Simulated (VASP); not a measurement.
Here is a VASP 6.6.1 calculation.

Contents of INCAR:

```
SYSTEM = H5CF
PREC = Accurate
ENCUT = 520
EDIFF = 1E-6
ISMEAR = -1
SIGMA = 0.02
LREAL = Auto
LASPH = .True.
NELM = 80
ALGO = Normal
ISIF = 2
LWAVE = .False.
LCHARG = .True.
GGA = PE
IVDW = 12
LELF = .True.
LVHAR = .True.
NBANDS = 63
```

File KPOINTS:

```
Automatic mesh
0
Gamma
  1 1 1
  0 0 0
```

File POSCAR:

```
H5CF
1.0
    7.8568280000      0.0000000000      0.0000000000
    0.0000000000      7.8568280000      0.0000000000
    0.0000000000      0.0000000000      7.8568280000
C H F
5 25 5
Direct
    0.3711039621      0.0220190642      0.6309671028
    0.0677881710      0.7385168671      0.1854565227
    0.6021004914      0.9989400303      0.1901148911
    0.9393994625      0.3219874484      0.6692395455
    0.9600948373      0.2316201907      0.2450098182
    0.4460069636      0.1018095343      0.5384488498
    0.4564182899     -0.0468891517      0.7249872340
    0.3106597217     -0.0775376526      0.5594624192
    0.2710763173      0.0862561838      0.7205452378
    0.1662884818      0.8097033561      0.2601686075
   -0.0255828434      0.6737579084      0.2664688600
    0.1239176930      0.6515988386      0.0962856766
    0.0054984022      0.8419173743      0.1193738745
    0.6601391809      1.0358887836      0.3179018301
    0.5208590541      0.8874191977      0.1971660828
    0.6977370511      0.9783082944      0.0941855925
    0.5239391775      1.1109190630      0.1470695298
    0.9887832596      0.3663692269      0.7894025426
    0.9675278624      0.1897330577      0.6511660940
    0.9971708684      0.3964577053      0.5648971824
    0.8058722935      0.3486648810      0.6631811209
    1.0897273047      0.2715854286      0.2753783079
    0.9115765294      0.1046351021      0.3098069603
    0.9518981452      0.2001316562      0.1104262433
    0.8683275235      0.3352752536      0.2620650471
    0.1409601941      0.6493969322      0.7729582473
    0.5900600090      0.5398870893      0.1800344872
    0.8924721274      0.7395350897      0.7352076436
    0.4087400157      0.5616515978      0.8611872374
    0.6758579926      0.6664267055     -0.1409092830
    0.0611569962      0.7063792156      0.6963242672
    0.5926310211      0.4995145624      0.2965573384
    0.7760256429      0.7776802547      0.7755928983
    0.2791584594      0.5424835570      0.8587562309
    0.5867635132      0.5770903983     -0.0864216450
```

Potentials or basis: VASP PAW PBE potentials, release 64 (C, H, F).

The run is started by

```bash
$ cat potpaw_PBE.64/C/POTCAR potpaw_PBE.64/H/POTCAR potpaw_PBE.64/F/POTCAR > POTCAR
$ mpirun -np 1 vasp_gam > vasp.out
```

(1) Estimate the largest force.

(2) What does it give for the dispersion energy per atom?

## Answers

(1) 2.430 eV/Å.

(2) -0.023 eV.

Caveat: the k points lie up to 0.80 Å⁻¹ apart.

The PBE+D3(BJ) single point behind this (35 atoms in its input) took 65 s (wall time) on one MPI rank of Intel Xeon 8481C. The host was shared with other jobs, which can slow a run.
